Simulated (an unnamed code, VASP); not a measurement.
**CdSe in VASP and in the unnamed code**

```
CELL_PARAMETERS angstrom
4.30289 0.00000 0.00000
0.00000 7.01841 0.00000
0.00000 0.00000 30.14783
ATOMIC_POSITIONS crystal
Cd 0.50000 0.94381 0.25332
Cd 0.00000 0.51979 0.27034
Cd 0.00000 0.00656 0.35722
Cd 0.50000 0.50866 0.39620
Cd 0.50000 0.00538 0.47996
Cd 0.00000 0.50538 0.52004
Cd 0.00000 0.00866 0.60380
Cd 0.50000 0.50656 0.64278
Cd 0.50000 0.01979 0.72966
Cd 0.00000 0.44381 0.74668
Se 0.50000 0.60539 0.22535
Se 0.00000 0.13236 0.27439
Se 0.00000 0.63025 0.35450
Se 0.50000 0.13273 0.39790
Se 0.50000 0.63007 0.47885
Se 0.00000 0.13007 0.52115
Se 0.00000 0.63273 0.60210
Se 0.50000 0.13025 0.64550
Se 0.50000 0.63236 0.72561
Se 0.00000 0.10539 0.77465
```

Alike in both runs: functional PBEsol; k mesh 4 × 3 × 1; occupations gaussian, width 0.03 eV; no spin polarisation.

The unnamed code relaxed the structure, and its values are those at the end. VASP's run is a single point on that final structure, the one shown.

|  | VASP | unnamed code |
| --- | --- | --- |
| version | VASP 6.6.1 | unnamed code |
| potentials or method | VASP PAW PBE potentials, release 64 (Cd, Se), cutoff 400 eV | scalar-relativistic, plane waves, PAW |
| valence electrons in the cell | 180 | 360 |

|  | VASP | unnamed code | unnamed code less VASP |
| --- | --- | --- | --- |
| gap on the k mesh at the Fermi level (eV) | 0.91 | 0.91 | -0.002 |
| least direct gap on the mesh (eV) | 0.91 | 0.91 | -0.002 |
| rms of the force components (eV/Å) | 0.020 | 0.017 | -0.0032 |

VASP's potentials were made for PBE, not for PBEsol, and the unnamed code warns of the same on its side. VASP's potentials hold 180 valence electrons a cell and the unnamed code's 360, so a difference there can come from the potentials and not from the codes.

Cost of the runs:

|  | VASP | unnamed code |
| --- | --- | --- |
| wall time | not given | 101 s |
| run on | 1 core | 4 threads |
| processor | AMD EPYC 7R43 (Zen 3) | Intel Xeon Platinum 8488C (Sapphire Rapids) |
| launch command | `mpirun -np 1 vasp_std > vasp.out` | `dft run input.yaml --threads 4 --pin off --max-ram 12288MiB --backend cpu --events-out ev --progress --plain --runs-dir out` |

Each time is that of a single run on a host shared with other jobs, which can slow it. The unnamed code's time covers its whole relaxation, of 5 steps. The unnamed code was a development build.
